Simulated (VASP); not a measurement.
Here is a VASP 6.6.1 calculation.

Contents of INCAR:

```
SYSTEM = B3Pd
PREC = Accurate
ENCUT = 500
EDIFF = 1E-7
ISMEAR = 0
SIGMA = 0.2
LREAL = .False.
LASPH = .True.
NELM = 120
ALGO = Normal
ISIF = 3
LWAVE = .False.
LCHARG = .False.
GGA = PE
IBRION = 2
NSW = 36
EDIFFG = -0.08
GGA_COMPAT = .False.
NELMIN = 4
```

KPOINTS

```
regular mesh
0
Gamma
  6 6 6
  0 0 0
```

File POSCAR:

```
B3Pd
1.0
    3.6745402300      0.0000000000      0.0000000000
   -1.8372701100      3.1822451800      0.0000000000
    0.0000000000      0.0000000000      3.5616985500
B Pd
3 1
Direct
    0.4525814600      0.0000000000      0.0000000000
    0.0000000000      0.4525814600      0.0000000000
    0.5474185400      0.5474185400      0.0000000000
    0.0000000000      0.0000000000      0.0000000000
```

Potentials or basis: VASP PAW PBE potentials, release 64 (B, Pd).

Command:

```bash
$ cat potpaw_PBE.64/B/POTCAR potpaw_PBE.64/Pd/POTCAR > POTCAR
$ mpirun -np 1 vasp_std > vasp.out
```

(1) Estimate the relaxed volume.

(2) Predict the space group after relaxing (to 0.1 Å).

(3) Predict the relaxed cell.

(4) What does it give for the band gap on the k mesh?

## Answers

(1) 13.59 Å³/atom.

(2) P6/mmm (No. 191).

(3) a = 4.071 Å, b = 4.071 Å, c = 3.787 Å, α = 90.00°, β = 90.00°, γ = 120.00°.

(4) zero (an odd number of electrons rules out a gap without spin polarisation).

Caveat: the volume moved by over 15 % at a fixed basis, so the end points are rough; an odd number of electrons without spin polarisation forces a metal; a magnetic or distorted state may lie lower.

Timing: the PBE cell relaxation behind this (4 atoms in its input) took 2.4 min (wall time) on one MPI rank of Intel Xeon 8481C. The host was shared with other jobs.
